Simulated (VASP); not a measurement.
Write the native input for VASP 6.6.1 that does the following.

```yaml
Task: relaxation of cell and atoms
Functional: PBEsol
Dispersion: D3(BJ)
Potentials_or_basis: VASP PAW PBE potentials, release 64 (Al, O)
Cutoff: 600 eV
k_mesh: 12 × 12 × 4
Occupations: gaussian, width 0.01 eV
Spin: no spin polarisation
Dipole_correction: no
Further_INCAR_settings: ALGO = Normal; EDIFF = 1e-06; IBRION = 2; EDIFFG = -0.005; NSW = 60; ISIF = 3
```

The structure of Al2O3 lies in POSCAR:

```
Al2O3
1.0
    3.0174830000      0.0000000000      0.0000000000
   -1.5087410000      2.6132170000      0.0000000000
    0.0000000000      0.0000000000      7.5746360000
Al O
2 3
Direct
    0.0000000000      0.0000000000      0.2779510000
    0.0000000000      0.0000000000      0.7220490000
    0.3333333333      0.6666666667      0.1994540000
    0.6666666667      0.3333333333      0.8005460000
    0.0000000000      0.0000000000      0.5000000000
```

These files were run (other wordings do the same):

INCAR

```
  PREC = Accurate
  ENCUT = 600
  EDIFF = 1E-6
  ISMEAR = 0
  SIGMA = 0.01
  LREAL = False
  LASPH = True
  NELM = 60
  ALGO = Normal
  ISIF = 3
  LWAVE = False
  LCHARG = False
  GGA = PS
  IVDW = 12
  IBRION = 2
  NSW = 60
  EDIFFG = -0.005
```

KPOINTS

```
Automatic mesh
0
Gamma
  12 12 4
```

Potentials or basis: VASP PAW PBE potentials, release 64 (Al, O).

Launch:

```bash
$ cat potpaw_PBE.64/Al/POTCAR potpaw_PBE.64/O/POTCAR > POTCAR
$ mpirun -np 1 vasp_std > vasp.out
```

It gave:

* Relaxed volume: 11.15 Å³/atom
* Relaxed cell: a = 2.975 Å, b = 2.975 Å, c = 7.275 Å, α = 90.00°, β = 90.00°, γ = 120.00°
* Space group after relaxing (to 0.1 Å): P-3m1 (No. 164)
* Energy gained by relaxing: 9.9 meV/atom
* Ionic steps: 18
* Pressure after relaxing: 0.0 GPa
* Band gap on the k mesh: 2.38 eV
* Dispersion energy per atom: -0.148 eV

Caveat: the PAW data sets were made with another functional, which shifts forces and pressure a little.

Wall time 13 min on 1 thread of Oxide Virtual Turin-like Processor, with other jobs on the host, peak memory 0.2 GiB.
